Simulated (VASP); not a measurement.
# B (P6/mmm) in VASP: further runs

The runs below take B through single point, with BLYP.

Program: VASP 6.6.1. These are calculated values, not measurements. Logs are shortened: lines on timing, memory, paths and dates and some standing lists are left out, and cuts for length are marked.

## 1. The cell of the first run

Symmetry: P6/mmm, No. 191, hexagonal system. The conventional cell has a = 2.961 Å, b = 2.961 Å, c = 2.975 Å, α = 90.00°, β = 90.00°, γ = 120.00°. Within 3.0 Å of B (site symmetry 6/mmm) lie 20 B at 2.27 to 2.97 Å. B (site symmetry -6m2) has 9 B at 1.71 to 2.27 Å within 2.3 Å.

This isn't the form of B at room conditions, which is rhombohedral.

## 2. Single point, BLYP (7.53 Å³/atom)

The input, INCAR:

```
SYSTEM = B
PREC = Accurate
ENCUT = 500
EDIFF = 1E-6
ISMEAR = -1
SIGMA = 0.1
LREAL = .FALSE.
LASPH = .TRUE.
NELM = 120
ALGO = Normal
ISIF = 2
LWAVE = .FALSE.
LCHARG = .FALSE.
GGA = B5
ALDAX = 1.0
AGGAX = 1.0
AGGAC = 1.0
ALDAC = 0.0
NBANDS = 12
GGA_COMPAT = .FALSE.
```

The input, KPOINTS:

```
regular mesh
0
G
  14 14 12
  0 0 0
```

The input, POSCAR:

```
B
1.0
    2.9611097814      0.0000000000      0.0000000000
   -1.4805548907      2.5643962941      0.0000000000
    0.0000000000      0.0000000000      2.9745557323
B
3
Direct
    1.0000000000      1.0000000000      0.0000000000
    0.3333333333      0.6666666667      0.5000000000
    0.6666666667      0.3333333333      0.5000000000
```

Potentials or basis: VASP PAW PBE potentials, release 64 (B).

The run is started by

```console
$ cat potpaw_PBE.64/B/POTCAR > POTCAR
$ mpirun -np 1 vasp_std > vasp.out
```

OUTCAR:

```text
SYSTEM = B
   PREC = Accurate
   ENCUT = 500
   EDIFF = 1E-6
   ISMEAR = -1
   LREAL = .FALSE.
   LASPH = .TRUE.
   NELM = 120
   ISIF = 2
   GGA = B5

 ion  position               nearest neighbor table
   1  0.000  0.000  0.000-
   2  0.333  0.667  0.500-   3 1.71   3 1.71   3 1.71
   3  0.667  0.333  0.500-   2 1.71   2 1.71   2 1.71

  LATTYP: Found a hexagonal cell.
 ALAT       =     2.9611097814
 C/A-ratio  =     1.0045408485

  Lattice vectors:

 A1 = (   2.9611097814,   0.0000000000,   0.0000000000)
 A2 = (  -1.4805548907,   2.5643962941,   0.0000000000)
 A3 = (   0.0000000000,   0.0000000000,   2.9745557323)

Analysis of symmetry for initial positions (statically):
=====================================================================
 Subroutine PRICEL returns:
 Original cell was already a primitive cell.

 Routine SETGRP: Setting up the symmetry group for a
 hexagonal supercell.

 Subroutine GETGRP returns: Found 24 space group operations
 (whereof 24 operations were pure point group operations)
 out of a pool of 24 trial point group operations.

The static configuration has the point symmetry D_6h.

Analysis of symmetry for dynamics (positions and initial velocities):
=====================================================================
 Subroutine PRICEL returns:
 Original cell was already a primitive cell.

 Routine SETGRP: Setting up the symmetry group for a
 hexagonal supercell.

 Subroutine GETGRP returns: Found 24 space group operations
 (whereof 24 operations were pure point group operations)
 out of a pool of 24 trial point group operations.

The dynamic configuration has the point symmetry D_6h.

 Subroutine INISYM returns: Found 24 space group operations
 (whereof 24 operations are pure point group operations),
 and found     1 'primitive' translations

----------------------------------------------------------------------------------------

                                     Primitive cell

  volume of cell :      22.5872

  direct lattice vectors                    reciprocal lattice vectors
     2.961109781  0.000000000  0.000000000     0.337711221  0.194977664  0.000000000
    -1.480554891  2.564396294  0.000000000     0.000000000  0.389955329  0.000000000
     0.000000000  0.000000000  2.974555732     0.000000000  0.000000000  0.336184657

  length of vectors
     2.961109781  2.961109781  2.974555732     0.389955329  0.389955329  0.336184657

  position of ions in fractional coordinates (direct lattice)
[... 92 lines left out ...]
   NELECT =       9.0000    total number of electrons
   NUPDOWN=      -1.0000    fix difference up-down
   EMIN   =  10.00;   EMAX   =-10.00  energy-range for DOS
   EFERMI =   0.00;   METHOD = LEGACY
   ISMEAR =    -1;   SIGMA  =   0.10  broadening in eV -4-tet -1-fermi 0-gaus
   EFERMI_NEDOS =   21; number of points for ismear=-14 and -15
   IALGO  =     38    algorithm
   IMIX   =      4    mixing-type and parameters
     AMIX     =   0.40;   BMIX     =  1.00
     AMIX_MAG =   1.60;   BMIX_MAG =  1.00
  volume/ion in A,a.u.               =       7.53        50.81
  Fermi-wavevector in a.u.,A,eV,Ry     =   1.204671  2.276498 19.745209  1.451232
  Thomas-Fermi vector in A             =   2.340389
   LORBIT       =      0    0 simple, 1 ext, 2 COOP (PROOUT), +10 PAW based schemes
   GGA     = B5    functional components
   LHFCALC =     F    Hartree Fock is set to
   AEXX    =    0.0000 exact exchange contribution
   IVDW    =     0    specifies the selected vdW correction
   LEPSILON=     F    determine dielectric tensor
   LRPA    =     F    only Hartree local field effects (RPA)
 non-spin polarized calculation
  energy-cutoff  :      500.00
  volume of cell :       22.59
 maximum number of plane-waves:       587
 NGX is ok and might be reduce to    24
   NGX = 11   NGY = 11   NGZ = 11

 number of electron       9.0000000 magnetization

 Free energy of the ion-electron system (eV)
  ---------------------------------------------------
  ext. energy  EPLUGINS =         0.00000000
  ---------------------------------------------------
  free energy    TOTEN  =       -14.67232722 eV

  energy without entropy =      -14.65644372  energy(sigma->0) =      -14.66438547

 E-fermi :   7.2017     XC(G=0): -11.1427

 val. band max:        7.1175726023   @ k =   0.5000   0.0000   0.0833
 cond. band min:       7.2042787829   @ k =   0.2857   0.1429   0.2500
 fundamental gap:      0.0867061806
 Fermi energy:         7.2016613252

 k-point     1 :       0.0000    0.0000    0.0000
  band No.  band energies     occupation
      1      -8.2631      2.00000
      2       3.3264      2.00000
      3       6.3506      1.99960
      4       6.3506      1.99960
      5       8.2902      0.00004
      6       8.3675      0.00002
      7       8.3675      0.00002
      8      16.1363      0.00000
      9      16.8324      0.00000
     10      17.1184      0.00000
     11      18.4047      0.00000
     12      19.5514      0.00000
[... 331 lines left out ...]
 k-point    24 :       0.3571    0.2857    0.0000
  band No.  band energies     occupation
      1      -2.8395      2.00000
      2      -2.6627      2.00000
      3      -1.5471      2.00000
      4       9.2751      0.00000
      5       9.9425      0.00000
      6      10.0976      0.00000
      7      11.1036      0.00000
      8      11.8737      0.00000
      9      12.2476      0.00000
     10      16.7240      0.00000
     11      18.2845      0.00000
     12      22.2165      0.00000

 [... further k-points ...]

------------------------ aborting loop because EDIFF is reached ----------------------------------------

  FORCE on cell =-STRESS in cart. coord.  units (eV):
  Direction    XX          YY          ZZ          XY          YZ          ZX
  --------------------------------------------------------------------------------------
  -------------------------------------------------------------------------------------
  Total       -2.2157435     -2.2157435     -1.1053824      0.0000000      0.0000000     -0.0000000
  in kB     -157.1695159   -157.1695159    -78.4081815      0.0000000      0.0000000     -0.0000000
  external PRESSURE =    -130.9157378 kB  Pullay stress =       0.0000000 kB

 VOLUME and BASIS-vectors are now :
 -----------------------------------------------------------------------------
  energy-cutoff  :      500.00
  volume of cell :       22.59
      direct lattice vectors                 reciprocal lattice vectors
     2.961109781  0.000000000  0.000000000     0.337711221  0.194977664  0.000000000
    -1.480554891  2.564396294  0.000000000     0.000000000  0.389955329  0.000000000
     0.000000000  0.000000000  2.974555732     0.000000000  0.000000000  0.336184657

 POSITION                                       TOTAL-FORCE (eV/Angst)
 -----------------------------------------------------------------------------------
      0.00000      0.00000      0.00000        -0.000000      0.000000      0.000000
     -0.00000      1.70960      1.48728        -0.000000      0.000000      0.000000
      1.48055      0.85480      1.48728         0.000000      0.000000      0.000000
 -----------------------------------------------------------------------------------
    total drift:                                0.000000     -0.000000      0.000000

  FREE ENERGIE OF THE ION-ELECTRON SYSTEM (eV)
  ---------------------------------------------------
  free  energy   TOTEN  =       -14.6723272188 eV

  energy  without entropy=      -14.6564437190  energy(sigma->0) =      -14.66438547
```

OSZICAR:

```text
N       E                     dE             d eps       ncg     rms          rms(c)
DAV:   1     0.693734139405E+01    0.69373E+01   -0.41353E+03  4048   0.628E+02
DAV:   2    -0.150159559463E+02   -0.21953E+02   -0.20692E+02  5176   0.119E+02
DAV:   3    -0.156290429830E+02   -0.61309E+00   -0.61017E+00  4904   0.152E+01
DAV:   4    -0.156298910372E+02   -0.84805E-03   -0.84802E-03  4540   0.624E-01
DAV:   5    -0.156298916521E+02   -0.61494E-06   -0.61527E-06  4732   0.159E-02    0.514E+00
DAV:   6    -0.146944925440E+02    0.93540E+00   -0.27652E+00  4532   0.700E+00    0.213E+00
DAV:   7    -0.146699060857E+02    0.24586E-01   -0.21748E-01  4860   0.262E+00    0.113E+00
DAV:   8    -0.146723192918E+02   -0.24132E-02   -0.30118E-02  4200   0.106E+00    0.154E-01
DAV:   9    -0.146723269071E+02   -0.76153E-05   -0.44336E-03  4592   0.302E-01    0.572E-02
DAV:  10    -0.146723307141E+02   -0.38070E-05   -0.76654E-04  4472   0.146E-01    0.125E-02
DAV:  11    -0.146723261501E+02    0.45640E-05   -0.37847E-05  4484   0.335E-02    0.643E-03
DAV:  12    -0.146723272110E+02   -0.10609E-05   -0.21819E-06  4048   0.116E-02    0.672E-04
DAV:  13    -0.146723272188E+02   -0.78599E-08   -0.30982E-08  2112   0.107E-03
   1 F= -.14672327E+02 E0= -.14664385E+02  d E =-.158835E-01
```

Run time: 38 s. Hardware: 1 thread of Intel Xeon (Emerald Rapids), shared host; peak memory 0.15 GiB.

Results:

| Property | Result |
| --- | --- |
| Free energy | -14.6723 eV |
| Pressure | -13.1 GPa |
| Band gap on the k mesh | zero (an odd number of electrons rules out a gap without spin polarisation) |

Caveat: the stress differs along the axes, from -16 to -8 GPa; the PAW data sets were made with another functional, which shifts forces and pressure a little; an odd number of electrons without spin polarisation forces a metal; a magnetic or distorted state may lie lower.

## 3. Single point, BLYP (7.25 Å³/atom)

This run uses another cell than the first one, of 7.25 Å³/atom.

The input, INCAR:

```
PREC = Accurate
ENCUT = 500
EDIFF = 1E-6
ISMEAR = -1
SIGMA = 0.1
LREAL = F
LASPH = T
NELM = 120
ALGO = Normal
ISIF = 2
LWAVE = F
LCHARG = F
GGA = B5
ALDAX = 1.0
AGGAX = 1.0
AGGAC = 1.0
ALDAC = 0.0
NBANDS = 12
GGA_COMPAT = F
```

The input, KPOINTS:

```
regular mesh
0
Gamma
  14 14 12
```

The input, POSCAR:

```
B
1.0
    2.9240920285      0.0000000000      0.0000000000
   -1.4620460142      2.5323379797      0.0000000000
    0.0000000000      0.0000000000      2.9373698874
B
3
Direct
    1.0000000000      1.0000000000      0.0000000000
    0.3333333333      0.6666666667      0.5000000000
    0.6666666667      0.3333333333      0.5000000000
```

Potentials or basis: VASP PAW PBE potentials, release 64 (B).

The run is started by

```console
$ cat potpaw_PBE.64/B/POTCAR > POTCAR
$ mpirun -np 1 vasp_std > vasp.out
```

OUTCAR:

```text
PREC = Accurate
   ENCUT = 500
   EDIFF = 1E-6
   ISMEAR = -1
   LREAL = F
   LASPH = T
   NELM = 120
   ISIF = 2
   GGA = B5

 ion  position               nearest neighbor table
   1  0.000  0.000  0.000-
   2  0.333  0.667  0.500-   3 1.69   3 1.69   3 1.69
   3  0.667  0.333  0.500-   2 1.69   2 1.69   2 1.69

  LATTYP: Found a hexagonal cell.
 ALAT       =     2.9240920285
 C/A-ratio  =     1.0045408485

  Lattice vectors:

 A1 = (   2.9240920285,   0.0000000000,   0.0000000000)
 A2 = (  -1.4620460142,   2.5323379797,   0.0000000000)
 A3 = (   0.0000000000,   0.0000000000,   2.9373698874)

Analysis of symmetry for initial positions (statically):
=====================================================================
 Subroutine PRICEL returns:
 Original cell was already a primitive cell.

 Routine SETGRP: Setting up the symmetry group for a
 hexagonal supercell.

 Subroutine GETGRP returns: Found 24 space group operations
 (whereof 24 operations were pure point group operations)
[... 178 lines left out ...]
      4       6.6962      1.99972
      5       8.7438      0.00002
      6       8.7438      0.00002
      7       8.9208      0.00000
      8      16.9351      0.00000
      9      17.5472      0.00000
     10      17.6656      0.00000
     11      19.1478      0.00000
     12      20.3094      0.00000
[... 331 lines left out ...]
 k-point    24 :       0.3571    0.2857    0.0000
  band No.  band energies     occupation
      1      -2.7208      2.00000
      2      -2.5159      2.00000
      3      -1.3862      2.00000
      4       9.6821      0.00000
      5      10.3570      0.00000
      6      10.7316      0.00000
      7      11.5584      0.00000
      8      12.4322      0.00000
      9      12.8180      0.00000
     10      17.3598      0.00000
     11      18.9875      0.00000
     12      22.8231      0.00000

 [... further k-points ...]

------------------------ aborting loop because EDIFF is reached ----------------------------------------

  FORCE on cell =-STRESS in cart. coord.  units (eV):
  Direction    XX          YY          ZZ          XY          YZ          ZX
  --------------------------------------------------------------------------------------
  -------------------------------------------------------------------------------------
  Total       -1.1541374     -1.1541374     -0.6166068     -0.0000000     -0.0000000      0.0000000
  in kB      -85.0152311    -85.0152311    -45.4200411     -0.0000000     -0.0000000      0.0000000
  external PRESSURE =     -71.8168344 kB  Pullay stress =       0.0000000 kB

 VOLUME and BASIS-vectors are now :
 -----------------------------------------------------------------------------
  energy-cutoff  :      500.00
  volume of cell :       21.75
      direct lattice vectors                 reciprocal lattice vectors
     2.924092029  0.000000000  0.000000000     0.341986501  0.197445998  0.000000000
    -1.462046014  2.532337980  0.000000000     0.000000000  0.394891996  0.000000000
     0.000000000  0.000000000  2.937369887     0.000000000  0.000000000  0.340440611

 POSITION                                       TOTAL-FORCE (eV/Angst)
 -----------------------------------------------------------------------------------
      0.00000      0.00000      0.00000         0.000000      0.000000      0.000000
     -0.00000      1.68823      1.46868        -0.000000      0.000000      0.000000
      1.46205      0.84411      1.46868         0.000000      0.000000     -0.000000
 -----------------------------------------------------------------------------------
    total drift:                                0.000000     -0.000000      0.000000

  FREE ENERGIE OF THE ION-ELECTRON SYSTEM (eV)
  ---------------------------------------------------
  free  energy   TOTEN  =       -14.7253462013 eV

  energy  without entropy=      -14.7098089221  energy(sigma->0) =      -14.71757756
```

OSZICAR:

```text
N       E                     dE             d eps       ncg     rms          rms(c)
DAV:   1     0.820870321324E+01    0.82087E+01   -0.41389E+03  4064   0.632E+02
DAV:   2    -0.151036965850E+02   -0.23312E+02   -0.22002E+02  5200   0.125E+02
DAV:   3    -0.157434254817E+02   -0.63973E+00   -0.63579E+00  4960   0.158E+01
DAV:   4    -0.157443911092E+02   -0.96563E-03   -0.96554E-03  4520   0.650E-01
DAV:   5    -0.157443916855E+02   -0.57637E-06   -0.57611E-06  4736   0.159E-02    0.532E+00
DAV:   6    -0.147546928406E+02    0.98970E+00   -0.28415E+00  4532   0.721E+00    0.222E+00
DAV:   7    -0.147237248374E+02    0.30968E-01   -0.23462E-01  4848   0.271E+00    0.116E+00
DAV:   8    -0.147253673203E+02   -0.16425E-02   -0.30688E-02  4264   0.108E+00    0.157E-01
DAV:   9    -0.147253522670E+02    0.15053E-04   -0.45724E-03  4584   0.310E-01    0.581E-02
DAV:  10    -0.147253490869E+02    0.31801E-05   -0.76999E-04  4472   0.147E-01    0.121E-02
DAV:  11    -0.147253451687E+02    0.39183E-05   -0.33943E-05  4444   0.328E-02    0.648E-03
DAV:  12    -0.147253461961E+02   -0.10274E-05   -0.21315E-06  4096   0.114E-02    0.676E-04
DAV:  13    -0.147253462013E+02   -0.52023E-08   -0.33932E-08  2128   0.116E-03
   1 F= -.14725346E+02 E0= -.14717578E+02  d E =-.155373E-01
```

stdout:

```text
POSCAR found type information on POSCAR B
 POSCAR found :  1 types and       3 ions
 scaLAPACK will be used
 -----------------------------------------------------------------------------
|                                                                             |
|                                                                             |
|     You enforced a specific xc type in the INCAR file but a different       |
|     I HOPE YOU KNOW WHAT YOU ARE DOING!                                     |
|                                                                             |
 -----------------------------------------------------------------------------

 LDA part: xc-table for (Slater(with rela. corr.)+VWN5), standard interpolation
 POSCAR, INCAR and KPOINTS ok, starting setup
 FFT: planning ... GRIDC
 FFT: planning ... GRID_SOFT
 FFT: planning ... GRID
 WAVECAR not read
 entering main loop
```

Run time: 20 s. Hardware: 1 thread of Intel Xeon 8481C, shared host; peak memory 0.15 GiB.

What came out:

- Free energy: -14.7253 eV
- Pressure: -7.2 GPa
- Band gap on the k mesh: zero (an odd number of electrons rules out a gap without spin polarisation)

Stress tensor (GPa, compression positive):
```
-8.50  0.00  0.00
 0.00 -8.50  0.00
 0.00  0.00 -4.54
```

Caveat: the cell stands under tension; the PAW data sets were made with another functional, which shifts forces and pressure a little; an odd number of electrons without spin polarisation forces a metal; a magnetic or distorted state may lie lower.

## 4. Single point, BLYP (7.81 Å³/atom)

This run uses another cell than the first one, of 7.81 Å³/atom.

The input, INCAR:

```
AGGAC    = 1.0          
AGGAX    = 1.0          
ALDAC    = 0.0          
ALDAX    = 1.0          
ALGO     = Normal         # electronic algorithm
EDIFF    = 1E-6           # SCF threshold, eV
ENCUT    = 500            # plane-wave cutoff, eV
GGA      = B5             # functional
GGA_COMPAT= F            
ISIF     = 2              # what is computed and relaxed
ISMEAR   = -1             # smearing method
LASPH    = T              # aspherical terms in the spheres
LCHARG   = F              # write CHGCAR
LREAL    = F              # projectors in reciprocal space
LWAVE    = F              # write WAVECAR
NBANDS   = 12             # bands
NELM     = 120            # most SCF steps
PREC     = Accurate       # precision mode
SIGMA    = 0.1            # smearing width, eV
```

The input, KPOINTS:

```
k-points
0
Gamma
  14 14 12
```

The input, POSCAR:

```
B
1.0
    2.9972244355      0.0000000000      0.0000000000
   -1.4986122178      2.5956725020      0.0000000000
    0.0000000000      0.0000000000      3.0108343776
B
3
Direct
    1.0000000000      1.0000000000      0.0000000000
    0.3333333333      0.6666666667      0.5000000000
    0.6666666667      0.3333333333      0.5000000000
```

The run is started by

```console
$ cat potpaw_PBE.64/B/POTCAR > POTCAR
$ mpirun -np 1 vasp_std > vasp.out
```

It took 31 s on 1 thread of Intel Xeon 8481C, shared host; peak memory 0.15 GiB.

Results (log left out):

| Item | Value |
| --- | --- |
| Free energy | -14.5913 eV |
| Pressure | -17.9 GPa |
| Band gap on the k mesh | zero (an odd number of electrons rules out a gap without spin polarisation) |

Stress tensor (GPa, compression positive):
```
-21.65   0.00   0.00
  0.00 -21.65   0.00
  0.00   0.00 -10.48
```

Levels at points of the mesh, in eV from the Fermi level:
```csv
k point,band 1,band 2,band 3,band 4,band 5,band 6,band 7,band 8
"(0.00, 0.00, 0.00)",-15.12,-3.72,-0.82,-0.82,0.85,1.17,1.17,8.54
"(0.50, 0.00, 0.00)",-10.84,-10.64,-4.57,0.70,1.00,1.52,3.97,5.73
"(0.00, 0.00, 0.50)",-12.54,-10.73,-0.20,-0.20,3.43,3.43,6.27,6.57
"(0.50, 0.00, 0.50)",-8.74,-8.02,-6.21,-5.76,-2.81,1.62,3.35,4.18
```

Caveat: the stress differs along the axes, from -22 to -10 GPa; the PAW data sets were made with another functional, which shifts forces and pressure a little; an odd number of electrons without spin polarisation forces a metal; a magnetic or distorted state may lie lower.

(Continued in part 2 of 2.)

The gap in the log of VASP goes by the Fermi energy; the results here count the filled bands.